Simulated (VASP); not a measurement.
# Cr (P6/mmm) in VASP: single point with BLYP

Aim: the single point of Cr with BLYP.

Everything below comes from runs of VASP 6.6.1. Logs are shortened: lines on timing, memory, paths and dates and some standing lists are left out, and cuts for length are marked.

## Step 1: The cell of the first run

The structure is hexagonal, space group P6/mmm (No. 191). The conventional cell has a = 4.111 Å, b = 4.111 Å, c = 2.210 Å, α = 90.00°, β = 90.00°, γ = 120.00°. Cr (site symmetry 6/mmm) has 14 Cr at 2.21 to 2.62 Å within 2.9 Å. Within 2.9 Å of Cr (site symmetry -6m2) lie 11 Cr at 2.21 to 2.62 Å.

This isn't the form of Cr at room conditions, which is bcc.

## Step 2: Single point, BLYP (10.79 Å³/atom)

File INCAR:

```
SYSTEM = Cr
AGGAC = 1.0
AGGAX = 1.0
ALDAC = 0.0
ALDAX = 1.0
ALGO = Normal
EDIFF = 1E-6
ENCUT = 700
GGA = B5
GGA_COMPAT = .FALSE.
ISIF = 2
ISMEAR = -1
LASPH = .TRUE.
LCHARG = .FALSE.
LREAL = .FALSE.
LWAVE = .FALSE.
NBANDS = 28
NELM = 120
PREC = Accurate
SIGMA = 0.1
```

File KPOINTS:

```
k-points
0
G
  10 10 15
  0 0 0
```

File POSCAR:

```
Cr
1.0
    4.1114678927      0.0000000000      0.0000000000
   -2.0557339463      3.5606356419      0.0000000000
    0.0000000000      0.0000000000      2.2101855262
Cr
3
Direct
    1.0000000000      0.0000000000      0.0000000000
    0.3333333333      0.6666666667      0.5000000000
    0.6666666667      0.3333333333      0.5000000000
```

Potentials or basis: VASP PAW PBE potentials, release 64 (Cr_sv).

The run is started by

```console
> cat potpaw_PBE.64/Cr_sv/POTCAR > POTCAR
> mpirun -np 1 vasp_std > vasp.out
```

OUTCAR:

```text
SYSTEM = Cr
   EDIFF = 1E-6
   ENCUT = 700
   GGA = B5
   ISIF = 2
   ISMEAR = -1
   LASPH = .TRUE.
   LREAL = .FALSE.
   NELM = 120
   PREC = Accurate

 ion  position               nearest neighbor table
   1  0.000  0.000  0.000-   2 2.62   3 2.62   2 2.62   3 2.62   2 2.62   2 2.62   3 2.62   3 2.62
                             3 2.62   3 2.62   2 2.62   2 2.62
   2  0.333  0.667  0.500-   3 2.37   3 2.37   3 2.37   1 2.62   1 2.62   1 2.62   1 2.62   1 2.62
                             1 2.62
   3  0.667  0.333  0.500-   2 2.37   2 2.37   2 2.37   1 2.62   1 2.62   1 2.62   1 2.62   1 2.62
                             1 2.62

  LATTYP: Found a hexagonal cell.
 ALAT       =     4.1114678927
 C/A-ratio  =     0.5375660430

  Lattice vectors:

 A1 = (   4.1114678927,   0.0000000000,   0.0000000000)
 A2 = (  -2.0557339463,   3.5606356419,   0.0000000000)
 A3 = (   0.0000000000,   0.0000000000,   2.2101855262)

Analysis of symmetry for initial positions (statically):
=====================================================================
 Subroutine PRICEL returns:
 Original cell was already a primitive cell.

 Routine SETGRP: Setting up the symmetry group for a
 hexagonal supercell.

 Subroutine GETGRP returns: Found 24 space group operations
 (whereof 24 operations were pure point group operations)
 out of a pool of 24 trial point group operations.

The static configuration has the point symmetry D_6h.

Analysis of symmetry for dynamics (positions and initial velocities):
=====================================================================
 Subroutine PRICEL returns:
 Original cell was already a primitive cell.

 Routine SETGRP: Setting up the symmetry group for a
 hexagonal supercell.

 Subroutine GETGRP returns: Found 24 space group operations
 (whereof 24 operations were pure point group operations)
 out of a pool of 24 trial point group operations.

The dynamic configuration has the point symmetry D_6h.

 Subroutine INISYM returns: Found 24 space group operations
 (whereof 24 operations are pure point group operations),
 and found     1 'primitive' translations

----------------------------------------------------------------------------------------

                                     Primitive cell

  volume of cell :      32.3559

  direct lattice vectors                    reciprocal lattice vectors
     4.111467893  0.000000000  0.000000000     0.243222135  0.140424365  0.000000000
    -2.055733946  3.560635642  0.000000000     0.000000000  0.280848731  0.000000000
     0.000000000  0.000000000  2.210185526     0.000000000  0.000000000  0.452450705

  length of vectors
     4.111467893  4.111467893  2.210185526     0.280848731  0.280848731  0.452450705

  position of ions in fractional coordinates (direct lattice)
     0.000000000  0.000000000  0.000000000
     0.333333333  0.666666667  0.500000000
     0.666666667  0.333333333  0.500000000

  ion indices of the primitive-cell ions
   primitive index   ion index
                 1           1
                 2           2
                 3           3

----------------------------------------------------------------------------------------

 KPOINTS: k-points

Automatic generation of k-mesh.
 Grid dimensions read from file:
 generate k-points for:   10   10   15

 Generating k-lattice:

  Cartesian coordinates                     Fractional coordinates (reciprocal lattice)
     0.024322214  0.014042437  0.000000000     0.100000000  0.000000000  0.000000000
     0.000000000  0.028084873  0.000000000     0.000000000  0.100000000  0.000000000
     0.000000000  0.000000000  0.030163380     0.000000000  0.000000000  0.066666667

  Length of vectors
     0.028084873  0.028084873  0.030163380

  Shift w.r.t. Gamma in fractional coordinates (k-lattice)
     0.000000000  0.000000000  0.000000000

 Subroutine IBZKPT returns following result:
 ===========================================

 Found    112 irreducible k-points:

 Following reciprocal coordinates:
            Coordinates               Weight
  0.000000  0.000000  0.000000      1.000000
  0.100000 -0.000000  0.000000      6.000000
  0.200000 -0.000000  0.000000      6.000000
  0.300000 -0.000000  0.000000      6.000000
  0.400000 -0.000000  0.000000      6.000000
  0.500000 -0.000000  0.000000      3.000000
[... 16 lines left out ...]
  0.300000  0.100000  0.066667     24.000000
  0.400000  0.100000  0.066667     24.000000
 [... further k-points ...]
   k-points           NKPTS =    112   k-points in BZ     NKDIM =    112   number of bands    NBANDS=     28
   number of dos      NEDOS =    301   number of ions     NIONS =      3
   total plane-waves  NPLWV =  25920
   dimension x,y,z NGX =    36 NGY =   36 NGZ =   20
   dimension x,y,z NGXF=    72 NGYF=   72 NGZF=   40
   ions per type =               3
   NGX,Y,Z   is equivalent  to a cutoff of  14.56, 14.56, 15.04 a.u.
   NGXF,Y,Z  is equivalent  to a cutoff of  29.11, 29.11, 30.09 a.u.
 SYSTEM =  Cr
   PREC   = accura    normal or accurate (medium, high low for compatibility)
   ISTART =      0    job   : 0-new  1-cont  2-samecut
   ICHARG =      2    charge: 1-file 2-atom 10-const
   ISPIN  =      1    spin polarized calculation?
   LNONCOLLINEAR =      F non collinear calculations
   LSORBIT =      F    spin-orbit coupling
   LASPH  =      T    aspherical Exc in radial PAW
   ENCUT  =  700.0 eV  51.45 Ry    7.17 a.u.   8.87  8.87  4.77*2*pi/ulx,y,z
   NELM   =    120;   NELMIN=  2; NELMDL= -5     # of ELM steps
   EDIFF  = 0.1E-05   stopping-criterion for ELM
   LREAL  =      F    real-space projection
   EDIFFG = 0.1E-04   stopping-criterion for IOM
   NSW    =      0    number of steps for IOM
   IBRION =     -1    ionic relax: 0-MD 1-quasi-New 2-CG
   NFREE  =      0    steps in history (QN), initial steepest desc. (CG)
   ISIF   =      2    stress and relaxation
   ISYM   =      2    0-nonsym 1-usesym 2-fastsym
   POTIM  = 0.5000    time-step for ionic-motion
   TEBEG  =    0.0;   TEEND  =   0.0 temperature during run
   PSTRESS=    0.0 pullay stress
   NELECT =      42.0000    total number of electrons
   NUPDOWN=      -1.0000    fix difference up-down
   EMIN   =  10.00;   EMAX   =-10.00  energy-range for DOS
   EFERMI =   0.00;   METHOD = LEGACY
   ISMEAR =    -1;   SIGMA  =   0.10  broadening in eV -4-tet -1-fermi 0-gaus
   EFERMI_NEDOS =   21; number of points for ismear=-14 and -15
   IALGO  =     38    algorithm
   IMIX   =      4    mixing-type and parameters
     AMIX     =   0.40;   BMIX     =  1.00
     AMIX_MAG =   1.60;   BMIX_MAG =  1.00
  volume/ion in A,a.u.               =      10.79        72.78
  Fermi-wavevector in a.u.,A,eV,Ry     =   1.785830  3.374730 43.391566  3.189190
  Thomas-Fermi vector in A             =   2.849535
   LORBIT       =      0    0 simple, 1 ext, 2 COOP (PROOUT), +10 PAW based schemes
   GGA     = B5    functional components
   LHFCALC =     F    Hartree Fock is set to
   AEXX    =    0.0000 exact exchange contribution
   IVDW    =     0    specifies the selected vdW correction
   LEPSILON=     F    determine dielectric tensor
   LRPA    =     F    only Hartree local field effects (RPA)
 non-spin polarized calculation
  energy-cutoff  :      700.00
  volume of cell :       32.36
 maximum number of plane-waves:      1384
 NGX is ok and might be reduce to    36
   NGX = 17   NGY = 17   NGZ =  9

 number of electron      41.9999977 magnetization

 Free energy of the ion-electron system (eV)
  ---------------------------------------------------
  ext. energy  EPLUGINS =         0.00000000
  ---------------------------------------------------
  free energy    TOTEN  =       -23.89919787 eV

  energy without entropy =      -23.75459547  energy(sigma->0) =      -23.82689667

 E-fermi :  15.6164     XC(G=0): -13.5032

 val. band max:       15.6157435418   @ k =   0.1000   0.1000   0.4667
 cond. band min:      15.6177637092   @ k =   0.3000   0.3000   0.2667
 fundamental gap:      0.0020201674
 Fermi energy:        15.6164381306

 k-point     1 :       0.0000    0.0000    0.0000
  band No.  band energies     occupation
      1     -55.8711      2.00000
      2     -55.6708      2.00000
      3     -55.5396      2.00000
      4     -27.4448      2.00000
      5     -27.4448      2.00000
      6     -27.3983      2.00000
[... 20 lines left out ...]
     27      18.6086      0.00000
     28      18.6086      0.00000

 k-point     2 :       0.1000   -0.0000    0.0000
  band No.  band energies     occupation
      1     -55.8650      2.00000
      2     -55.6723      2.00000
      3     -55.5443      2.00000
      4     -27.5229      2.00000
      5     -27.5071      2.00000
      6     -27.3144      2.00000
[... 20 lines left out ...]
     27      18.5270      0.00000
     28      18.5942      0.00000

 k-point     3 :       0.2000   -0.0000    0.0000
  band No.  band energies     occupation
      1     -55.8483      2.00000
      2     -55.6761      2.00000
      3     -55.5578      2.00000
      4     -27.6073      2.00000
      5     -27.5401      2.00000
      6     -27.2131      2.00000
[... 20 lines left out ...]
     27      18.3024      0.00000
     28      18.5506      0.00000

 k-point     4 :       0.3000   -0.0000    0.0000
  band No.  band energies     occupation
      1     -55.8251      2.00000
      2     -55.6805      2.00000
      3     -55.5774      2.00000
      4     -27.6731      2.00000
      5     -27.5168      2.00000
      6     -27.1217      2.00000
[... 578 lines left out ...]
     27      17.9366      0.00000
     28      18.3682      0.00000

 k-point    23 :       0.3000    0.1000    0.0667
  band No.  band energies     occupation
      1     -55.7980      2.00000
      2     -55.6694      2.00000
      3     -55.5792      2.00000
      4     -27.6618      2.00000
      5     -27.4949      2.00000
      6     -27.1416      2.00000
[... 20 lines left out ...]
     27      17.9901      0.00000
     28      18.2660      0.00000

 k-point    24 :       0.4000    0.1000    0.0667
  band No.  band energies     occupation
      1     -55.7827      2.00000
      2     -55.6685      2.00000
      3     -55.5958      2.00000
      4     -27.6872      2.00000
      5     -27.3942      2.00000
      6     -27.2613      2.00000
[... 20 lines left out ...]
     27      18.1357      0.00000
     28      18.2168      0.00000

 [... further k-points ...]
[... 5 lines left out ...]
  --------------------------------------------------------------------------------------
  -------------------------------------------------------------------------------------
  Total        6.8679758      6.8679758      7.6661091      0.0000000     -0.0000000      0.0000000
  in kB      340.0839774    340.0839774    379.6054231      0.0000000     -0.0000000      0.0000000
  external PRESSURE =     353.2577927 kB  Pullay stress =       0.0000000 kB

 VOLUME and BASIS-vectors are now :
 -----------------------------------------------------------------------------
  energy-cutoff  :      700.00
  volume of cell :       32.36
      direct lattice vectors                 reciprocal lattice vectors
     4.111467893  0.000000000  0.000000000     0.243222135  0.140424365  0.000000000
    -2.055733946  3.560635642  0.000000000     0.000000000  0.280848731  0.000000000
     0.000000000  0.000000000  2.210185526     0.000000000  0.000000000  0.452450705

 POSITION                                       TOTAL-FORCE (eV/Angst)
 -----------------------------------------------------------------------------------
      0.00000      0.00000      0.00000         0.000000      0.000000      0.000000
     -0.00000      2.37376      1.10509        -0.000000     -0.000000     -0.000000
      2.05573      1.18688      1.10509        -0.000000     -0.000000      0.000000
 -----------------------------------------------------------------------------------
    total drift:                                0.000000      0.000000     -0.000000

  FREE ENERGIE OF THE ION-ELECTRON SYSTEM (eV)
  ---------------------------------------------------
  free  energy   TOTEN  =       -23.8991978663 eV

  energy  without entropy=      -23.7545954650  energy(sigma->0) =      -23.82689667
```

Run time: 72 s. Hardware: 1 thread of Intel Xeon 6975P-C (Granite Rapids), shared host; peak memory 0.24 GiB.

Results:

```yaml
Free_energy: -23.8992 eV
Pressure: 35.3 GPa
Band_gap_on_the_k_mesh: zero (bands 21 and 22 overlap by 1.26 eV)
```

Levels at points of the mesh, in eV from the Fermi level:
| k point | band 18 | band 19 | band 20 | band 21 | band 22 | band 23 | band 24 | band 25 |
| --- | --- | --- | --- | --- | --- | --- | --- | --- |
| (0.00, 0.00, 0.00) | -2.22 | -2.22 | -2.16 | -0.45 | -0.45 | 1.49 | 1.49 | 1.56 |
| (0.50, 0.00, 0.00) | -2.26 | -2.09 | -1.89 | 0.82 | 0.87 | 1.50 | 1.64 | 1.72 |

Caveat: the cell stands under pressure; the PAW data sets were made with another functional, which shifts forces and pressure a little; the run has no spin polarisation.
